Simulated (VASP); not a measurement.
Crystal: CuO.

```xyz
4
Lattice="2.3418 -1.7113 0.0000 2.3418 1.7113 0.0000 -0.8500 0.0000 5.0579" Properties=species:S:1:pos:R:3 pbc="T T T"
Cu    0.7459   -0.8557    2.5289
Cu    1.1709    0.8557    0.0000
O     1.7043    0.2793    3.7934
O     2.1293   -0.2793    1.2645
```

* Program: VASP 6.6.1
* Task: relaxation of cell and atoms
* Functional: BLYP
* Dispersion: D3(BJ)
* Potentials or basis: VASP PAW PBE potentials, release 64 (Cu, O)
* Cutoff: 600 eV
* k mesh: 10 × 10 × 5
* Occupations: fermi-dirac, width 0.05 eV
* Spin: no spin polarisation

At the start: pressure 3.6 GPa; volume 10.13 Å³/atom.

Task: How do energy, volume and symmetry change on relaxing?

Result: Over 36 steps the energy falls by 30.6 meV/atom and the volume is 11.00 Å³/atom (+8.5 %); space group C2/c (No. 15, to 0.1 Å) before, Cccm (No. 66, to 0.1 Å).

Step by step:
```
step  energy change (eV)  largest force (eV/Å)  pressure (GPa)  volume (Å³)
   1              0.0000                0.1791            3.62        40.54
   2             -0.0118                0.2117           -1.98        41.90
   3             -0.0133                0.2026           -0.62        41.54
   4             -0.0202                0.1469           -0.35        41.61
   5             -0.0303                0.0439            0.44        41.83
   6             -0.0364                0.0343            0.44        41.98
   7             -0.0528                0.0046            0.22        42.39
   8             -0.0787                0.0388           -0.01        43.16
   9             -0.0983                0.0600           -1.14        44.42
  10             -0.0979                0.0532           -0.69        44.03
  11             -0.1122                0.0612            0.23        43.73
  12             -0.1140                0.0638            0.70        43.57
  13             -0.1129                0.0545           -1.72        44.21
  14             -0.1150                0.0593           -0.34        43.84
  15             -0.1172                0.0294           -0.43        43.94
  16             -0.1189                0.0143           -0.63        44.09
  17             -0.1172                0.0208            2.07        43.45
  18             -0.1198                0.0038            0.44        43.86
  19             -0.1208                0.0618            0.21        43.91
  20             -0.1208                0.0544            0.22        43.90
  21             -0.1212                0.0253           -0.77        44.14
  22             -0.1213                0.0331           -0.45        44.08
  23             -0.1219                0.0018           -0.28        44.01
  24             -0.1220                0.0264           -0.02        43.94
  25             -0.1220                0.0155            0.02        43.96
  26             -0.1222                0.0091            0.04        43.94
  27             -0.1224                0.0084            0.27        43.90
  28             -0.1225                0.0155           -0.11        43.99
  29             -0.1225                0.0138            0.02        43.98
  30             -0.1225                0.0120            0.09        43.98
  31             -0.1225                0.0114           -0.06        43.99
  32             -0.1225                0.0150            0.15        43.99
  33             -0.1225                0.0056           -0.28        44.03
  34             -0.1225                0.0117           -0.17        44.00
  35             -0.1225                0.0106           -0.06        44.00
  36             -0.1225                0.0073           -0.02        43.99
```

Final structure:
```
Cu O
1.0
     2.10860   -2.00284    0.15099
     2.10860    2.00284    0.15099
    -0.41631    0.00000    5.17832
Cu O
2 2
Cartesian
  0.8461 -1.0014 2.6647
  1.0543 1.0014 0.0755
  1.7964 0.0114 4.0347
  2.0045 -0.0114 1.4456
```

Caveat: the PAW data sets were made with another functional, which shifts forces and pressure a little.

Cost: a run of the BLYP+D3(BJ) cell relaxation behind this (4 atoms in its input) needed 22 min of wall time on one MPI rank of Intel Xeon 6975P-C (Granite Rapids). Command: `mpirun -np 1 vasp_std > vasp.out`. The host was shared with other jobs.
